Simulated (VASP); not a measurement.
# As (R-3m) in VASP: further runs, part 2 of 2

VASP 6.6.1. The steps go on from the part before.

**4. Single point, PBEsol-based screened hybrid with 25 % exact exchange**

This run uses another cell than the first one, of 21.53 Å³/atom.

The input, POSCAR:

```
As
1.0
    1.8807968987      1.0858785957      3.5140619945
   -1.8807968987      1.0858785957      3.5140619945
    0.0000000000     -2.1717571915      3.5140619945
As
2
Direct
    0.2260000000      0.2260000000      0.2260000000
    0.7740000000      0.7740000000      0.7740000000
```

The input, INCAR.step1:

```
SYSTEM = As
ALGO     = Normal         ! electronic algorithm
EDIFF    = 1E-5           ! SCF threshold, eV
ENCUT    = 520            ! plane-wave cutoff, eV
GGA      = PE             ! functional
ISIF     = 2              ! what is computed and relaxed
ISMEAR   = -1             ! smearing method
LASPH    = .True.         ! aspherical terms in the spheres
LREAL    = .False.        ! projectors in reciprocal space
LWAVE    = .True.         ! write WAVECAR
NBANDS   = 12             ! bands
NELM     = 80             ! most SCF steps
PREC     = Accurate       ! precision mode
SIGMA    = 0.05           ! smearing width, eV
```

The input, INCAR.step2:

```
SYSTEM = As
AEXX     = 0.25           ! exact-exchange fraction
ALGO     = Normal         ! electronic algorithm
EDIFF    = 1E-7           ! SCF threshold, eV
ENCUT    = 520            ! plane-wave cutoff, eV
GGA      = PS             ! functional
HFSCREEN = 0.207          ! screening, 1/A
ISIF     = 2              ! what is computed and relaxed
ISMEAR   = -1             ! smearing method
ISTART   = 1            
LASPH    = .True.         ! aspherical terms in the spheres
LCHARG   = .True.         ! write CHGCAR
LELF     = .True.         ! ELF
LHFCALC  = .True.         ! exact exchange
LREAL    = .False.        ! projectors in reciprocal space
LVHAR    = .True.       
LWAVE    = .False.        ! write WAVECAR
NBANDS   = 12             ! bands
NELM     = 80             ! most SCF steps
PREC     = Accurate       ! precision mode
PRECFOCK = Normal       
SIGMA    = 0.05           ! smearing width, eV
```

The input, KPOINTS:

```
k-points
0
Gamma
  5 5 5
  0 0 0
```

Run with:

```bash
$ cat potpaw_PBE.64/As/POTCAR > POTCAR
$ cp INCAR.step1 INCAR
$ mpirun -np 1 vasp_std > vasp.out
$ cp INCAR.step2 INCAR
$ mpirun -np 1 vasp_std > vasp.out
```

Wall time 18 min (1 thread of Intel Xeon Platinum 8259CL at 2.50GHz (Skylake/Cascade Lake), shared host); peak memory 0.28 GiB.

It converged, with:

- Free energy: -11.8193 eV
- Pressure: -1.7 GPa
- Largest force: 0.068 eV/Å

Forces in eV/Å, atoms in the order of the input:
```
As   0.000  0.000 -0.068
As   0.000  0.000  0.068
```

Stress tensor (GPa, compression positive):
```
-1.35  0.00  0.00
 0.00 -1.35  0.00
 0.00  0.00 -2.32
```

Levels at points of the mesh, in eV from the Fermi level:
```
           k point  band 1  band 2  band 3  band 4  band 5  band 6  band 7  band 8  band 9  band 10
(0.00, 0.00, 0.00)  -17.07   -6.61   -3.14   -2.64   -2.64    1.71    3.16    3.16    7.20     7.20
```

Caveat: the PAW data sets were made with another functional, which shifts forces and pressure a little.

**5. Single point, r2SCAN0**

This run uses another cell than the first one, of 21.53 Å³/atom.

POSCAR is that of step 4.

The input, INCAR.step1:

```
SYSTEM = As
PREC = Accurate
ENCUT = 520
EDIFF = 1E-5
ISMEAR = -1
SIGMA = 0.05
LREAL = .FALSE.
LASPH = .TRUE.
NELM = 60
ALGO = Normal
ISIF = 2
LWAVE = .TRUE.
LCHARG = .FALSE.
GGA = PE
NBANDS = 12
```

The input, INCAR.step2:

```
SYSTEM = As
PREC = Accurate
ENCUT = 520
EDIFF = 1E-6
ISMEAR = -1
SIGMA = 0.05
LREAL = .FALSE.
LASPH = .TRUE.
NELM = 60
ALGO = Normal
ISIF = 2
LWAVE = .FALSE.
LCHARG = .FALSE.
METAGGA = R2SCAN
LHFCALC = .TRUE.
AEXX = 0.25
LMIXTAU = .TRUE.
PRECFOCK = Normal
ISTART = 1
NBANDS = 12
```

The input, KPOINTS:

```
Automatic mesh
0
G
  5 5 5
  0 0 0
```

Run with:

```bash
$ cat potpaw_PBE.64/As/POTCAR > POTCAR
$ cp INCAR.step1 INCAR
$ mpirun -np 1 vasp_std > vasp.out
$ cp INCAR.step2 INCAR
$ mpirun -np 1 vasp_std > vasp.out
```

It took 16 min on 1 thread of Intel Xeon Platinum 8259CL at 2.50GHz (Skylake/Cascade Lake), shared host; peak memory 0.2 GiB.

The run converged. Its results:

| Quantity | Value |
| --- | --- |
| Free energy | -27.7154 eV |
| Pressure | -0.7 GPa |
| Largest force | 0.216 eV/Å |
| Band gap on the k mesh | 0.83 eV (least direct gap 1.20 eV) |

Forces on the atoms (eV/Å):
```
As   0.000  0.000 -0.216
As   0.000  0.000  0.216
```

Stress tensor (GPa, compression positive):
```
-0.83  0.00  0.00
 0.00 -0.83  0.00
 0.00  0.00 -0.51
```

Levels at points of the mesh, in eV from the valence-band top:
```csv
k point,band 1,band 2,band 3,band 4,band 5,band 6,band 7,band 8,band 9,band 10
"(0.00, 0.00, 0.00)",-17.61,-6.76,-3.29,-2.80,-2.80,2.45,3.93,3.93,8.23,8.23
```

Caveat: the PAW data sets were made with another functional, which shifts forces and pressure a little. A k mesh can miss the band edges.

**6. Single point, PBE0**

This run uses another cell than the first one, of 22.39 Å³/atom.

The input, POSCAR:

```
As
1.0
    1.9055470646      1.1001681106      3.5603049553
   -1.9055470646      1.1001681106      3.5603049553
    0.0000000000     -2.2003362214      3.5603049553
As
2
Direct
    0.2260000000      0.2260000000      0.2260000000
    0.7740000000      0.7740000000      0.7740000000
```

The input, INCAR.step1:

```
PREC = Accurate
ENCUT = 400
EDIFF = 1E-5
ISMEAR = -1
SIGMA = 0.05
LREAL = F
LASPH = T
NELM = 120
ALGO = Normal
ISIF = 2
LWAVE = T
LCHARG = F
GGA = PE
NBANDS = 22
GGA_COMPAT = F
```

The input, INCAR.step2:

```
PREC = Accurate
ENCUT = 400
EDIFF = 1E-6
ISMEAR = -1
SIGMA = 0.05
LREAL = F
LASPH = T
NELM = 120
ALGO = Normal
ISIF = 2
LWAVE = F
LCHARG = F
GGA = PE
LHFCALC = T
AEXX = 0.25
PRECFOCK = Normal
ISTART = 1
NBANDS = 22
GGA_COMPAT = F
```

The input, KPOINTS:

```
Automatic mesh
0
Gamma
  4 4 4
```

Potentials or basis: VASP PAW PBE potentials, release 64 (As_d).

Run with:

```bash
$ cat potpaw_PBE.64/As_d/POTCAR > POTCAR
$ cp INCAR.step1 INCAR
$ mpirun -np 1 vasp_std > vasp.out
$ cp INCAR.step2 INCAR
$ mpirun -np 1 vasp_std > vasp.out
```

OUTCAR:

```text
PREC = Accurate
   ENCUT = 400
   EDIFF = 1E-6
   ISMEAR = -1
   LREAL = F
   LASPH = T
   NELM = 120
   ISIF = 2
   GGA = PE
   LHFCALC = T
   AEXX = 0.25
   PRECFOCK = Normal
   ISTART = 1

 ion  position               nearest neighbor table
   1  0.226  0.226  0.226-   2 2.54   2 2.54   2 2.54
   2  0.774  0.774  0.774-   1 2.54   1 2.54   1 2.54

  LATTYP: Found a trigonal (rhomboedric) cell.
 ALAT       =     4.1853614971
 COS(alpha) =     0.5854247172

  Lattice vectors:

 A1 = (   1.9055470646,   1.1001681106,   3.5603049553)
 A2 = (  -1.9055470646,   1.1001681106,   3.5603049553)
 A3 = (   0.0000000000,  -2.2003362214,   3.5603049553)

Analysis of symmetry for initial positions (statically):
=====================================================================
 Subroutine PRICEL returns:
 Original cell was already a primitive cell.

 Routine SETGRP: Setting up the symmetry group for a
 trigonal (rhombohedral) supercell.

 Subroutine GETGRP returns: Found 12 space group operations
 (whereof 12 operations were pure point group operations)
 out of a pool of 12 trial point group operations.

The static configuration has the point symmetry D_3d.

Analysis of symmetry for dynamics (positions and initial velocities):
=====================================================================
 Subroutine PRICEL returns:
 Original cell was already a primitive cell.

 Routine SETGRP: Setting up the symmetry group for a
 trigonal (rhombohedral) supercell.

 Subroutine GETGRP returns: Found 12 space group operations
 (whereof 12 operations were pure point group operations)
 out of a pool of 12 trial point group operations.

The dynamic configuration has the point symmetry D_3d.

 Subroutine INISYM returns: Found 12 space group operations
 (whereof 12 operations are pure point group operations),
 and found     1 'primitive' translations

[... 103 lines left out ...]
  volume/ion in A,a.u.               =      22.39       151.11
  Fermi-wavevector in a.u.,A,eV,Ry     =   1.432439  2.706918 27.917549  2.051882
  Thomas-Fermi vector in A             =   2.552067
   LORBIT       =      0    0 simple, 1 ext, 2 COOP (PROOUT), +10 PAW based schemes
   GGA     = PE    functional components
   LHFCALC =     T    Hartree Fock is set to
   PRECFOCK=normal    Normal, Fast or Accurate (Low or Medium for compatibility)
   ENCUT4O =  -1.0   cutoff for four orbital integrals eV
   NKREDX  =     1    reduce k-point grid by
   NKREDY  =     1    reduce k-point grid by
   NKREDZ  =     1    reduce k-point grid by
   AEXX    =    0.2500 exact exchange contribution
   HFSCREEN=    0.0000 screening length (either q_TF or 0.3 A-1)
   HFSCREENC=   0.0000 screening length for correlation (either q_TF or 0.3 A-1)
   ENCUTFOCK=  -1.0 apply spherical cutoff to Coloumb kernel
   IVDW    =     0    specifies the selected vdW correction
   LEPSILON=     F    determine dielectric tensor
   LRPA    =     F    only Hartree local field effects (RPA)
 non-spin polarized calculation
  energy-cutoff  :      400.00
  volume of cell :       44.78
 maximum number of plane-waves:       824
  NGX = 24; NGY = 24; NGZ = 24

 number of electron      30.0000009 magnetization

 Free energy of the ion-electron system (eV)
  ---------------------------------------------------
  ext. energy  EPLUGINS =         0.00000000
  ---------------------------------------------------
  free energy    TOTEN  =       -12.50929477 eV

  energy without entropy =      -12.50929348  energy(sigma->0) =      -12.50929413

 E-fermi :   3.0361     XC(G=0):  -8.2706

 val. band max:        2.4754592643   @ k =   0.5000   0.5000   0.5000
 cond. band min:       3.6073502492   @ k =   0.5000   0.0000   0.0000
 fundamental gap:      1.1318909849
 Fermi energy:         3.0360736916

 k-point     1 :       0.0000    0.0000    0.0000
  band No.  band energies     occupation
      1     -37.2432      2.00000
      2     -37.2432      2.00000
      3     -37.2006      2.00000
      4     -37.2006      2.00000
      5     -37.1628      2.00000
      6     -37.1348      2.00000
[... 314 lines left out ...]
     21      14.9563      0.00000
     22      16.1058      0.00000

------------------------ aborting loop because EDIFF is reached ----------------------------------------

  FORCE on cell =-STRESS in cart. coord.  units (eV):
  Direction    XX          YY          ZZ          XY          YZ          ZX
  --------------------------------------------------------------------------------------
  -------------------------------------------------------------------------------------
  Total       -0.5422838     -0.5422838     -0.7909049     -0.0000000      0.0000000     -0.0000000
  in kB      -19.4008190    -19.4008190    -28.2955203     -0.0000000      0.0000000     -0.0000000
  external PRESSURE =     -22.3657194 kB  Pullay stress =       0.0000000 kB

 VOLUME and BASIS-vectors are now :
 -----------------------------------------------------------------------------
  energy-cutoff  :      400.00
  volume of cell :       44.78
      direct lattice vectors                 reciprocal lattice vectors
     1.905547065  1.100168111  3.560304955     0.262391840  0.151491999  0.093624939
    -1.905547065  1.100168111  3.560304955    -0.262391840  0.151491999  0.093624939
     0.000000000 -2.200336221  3.560304955     0.000000000 -0.302983999  0.093624939

 POSITION                                       TOTAL-FORCE (eV/Angst)
 -----------------------------------------------------------------------------------
      0.00000     -0.00000      2.41389         0.000000      0.000000     -0.427138
      0.00000     -0.00000      8.26703         0.000000     -0.000000      0.427138
 -----------------------------------------------------------------------------------
    total drift:                               -0.000000      0.000000      0.000001

  FREE ENERGIE OF THE ION-ELECTRON SYSTEM (eV)
  ---------------------------------------------------
  free  energy   TOTEN  =       -12.5092947690 eV

  energy  without entropy=      -12.5092934829  energy(sigma->0) =      -12.50929413
```

OSZICAR.step1:

```text
N       E                     dE             d eps       ncg     rms          rms(c)
DAV:   1     0.193840212436E+03    0.19384E+03   -0.11438E+04   734   0.596E+03
DAV:   2     0.175753715794E+02   -0.17626E+03   -0.16848E+03   584   0.847E+02
DAV:   3    -0.827432076279E+01   -0.25850E+02   -0.25414E+02   602   0.141E+02
DAV:   4    -0.943227002336E+01   -0.11579E+01   -0.11561E+01   698   0.354E+01
DAV:   5    -0.945321110958E+01   -0.20941E-01   -0.20941E-01   608   0.573E+00    0.374E+00
DAV:   6    -0.944147240365E+01    0.11739E-01   -0.75561E-03   740   0.992E-01    0.221E+00
DAV:   7    -0.943510444449E+01    0.63680E-02   -0.99501E-03   800   0.931E-01    0.103E-01
DAV:   8    -0.943539488171E+01   -0.29044E-03   -0.12253E-03   656   0.364E-01    0.177E-02
DAV:   9    -0.943541236471E+01   -0.17483E-04   -0.19310E-05   546   0.376E-02    0.747E-03
DAV:  10    -0.943541528484E+01   -0.29201E-05   -0.27610E-06   468   0.214E-02
   1 F= -.94354153E+01 E0= -.94330045E+01  d E =-.482152E-02
```

Wall time 22 min (1 thread of Intel Xeon Platinum 8259CL at 2.50GHz (Skylake/Cascade Lake), shared host); peak memory 0.16 GiB.

What came out:

- Free energy: -12.5093 eV
- Pressure: -2.2 GPa
- Largest force: 0.427 eV/Å
- Band gap on the k mesh: 1.13 eV (least direct gap 1.17 eV)

Forces in eV/Å, atoms in the order of the input:
```
As   0.000  0.000 -0.427
As   0.000  0.000  0.427
```

Stress tensor (GPa, compression positive):
```
-1.94  0.00  0.00
 0.00 -1.94  0.00
 0.00  0.00 -2.83
```

Levels at points of the mesh, in eV from the valence-band top:
| k point | band 11 | band 12 | band 13 | band 14 | band 15 | band 16 | band 17 | band 18 | band 19 | band 20 |
| --- | --- | --- | --- | --- | --- | --- | --- | --- | --- | --- |
| (0.00, 0.00, 0.00) | -15.99 | -6.08 | -2.28 | -1.83 | -1.83 | 3.20 | 4.61 | 4.61 | 8.76 | 8.76 |
| (0.50, 0.00, 0.00) | -13.08 | -11.76 | -2.72 | -2.67 | -0.04 | 1.13 | 1.93 | 3.00 | 10.86 | 11.09 |
| (0.50, 0.50, 0.00) | -13.05 | -10.29 | -6.08 | -4.14 | -4.07 | 3.08 | 7.30 | 8.76 | 9.19 | 12.68 |
| (0.50, 0.50, 0.50) | -14.63 | -10.54 | -1.56 | -1.56 | 0.00 | 2.30 | 2.30 | 3.08 | 9.89 | 12.48 |

Caveat: the k points lie up to 0.50 Å⁻¹ apart; the PAW data sets were made with another functional, which shifts forces and pressure a little. A k mesh can miss the band edges.

**7. Overview**

| level | potentials or basis | cell | k mesh | cutoff (eV) | screening parameter | gap on the mesh (eV) | pressure (GPa) | largest force (eV/Å) |
| --- | --- | --- | --- | --- | --- | --- | --- | --- |
| PBEsol-based screened hybrid with 25 % exact exchange | VASP PAW PBE potentials, release 64 (As) | a = 4.021 Å, angles 55.8°, 2 atoms, atomic positions A | 5 × 5 × 5 | 520 | 0.207 1/Å | - | -0.2 | - |
| PBE-based screened hybrid with 25 % exact exchange | VASP PAW PBE potentials, release 64 (As) | a = 4.131 Å, angles 54.2°, 2 atoms, atomic positions B | 5 × 5 × 5 | 520 | 0.3 1/Å | - | 0.6 | - |
| PBEsol-based screened hybrid with 25 % exact exchange | VASP PAW PBE potentials, release 64 (As) | a = 4.131 Å, angles 54.2°, 2 atoms, atomic positions B | 5 × 5 × 5 | 520 | 0.207 1/Å | - | -1.7 | 0.07 |
| r2SCAN0 | VASP PAW PBE potentials, release 64 (As) | a = 4.131 Å, angles 54.2°, 2 atoms, atomic positions B | 5 × 5 × 5 | 520 | - | 0.83 | -0.7 | 0.22 |
| PBE0 | VASP PAW PBE potentials, release 64 (As_d) | a = 4.185 Å, angles 54.2°, 2 atoms, atomic positions B | 4 × 4 × 4 | 400 | - | 1.13 | -2.2 | 0.43 |

Alike in all rows: task single point; no spin polarisation; smearing fermi-dirac 0.05 eV.

Caveats: some runs use coarse meshes; the PAW data sets were made with another functional, which shifts forces and pressure a little.

Absolute energies hang on the potentials; compare differences alone.
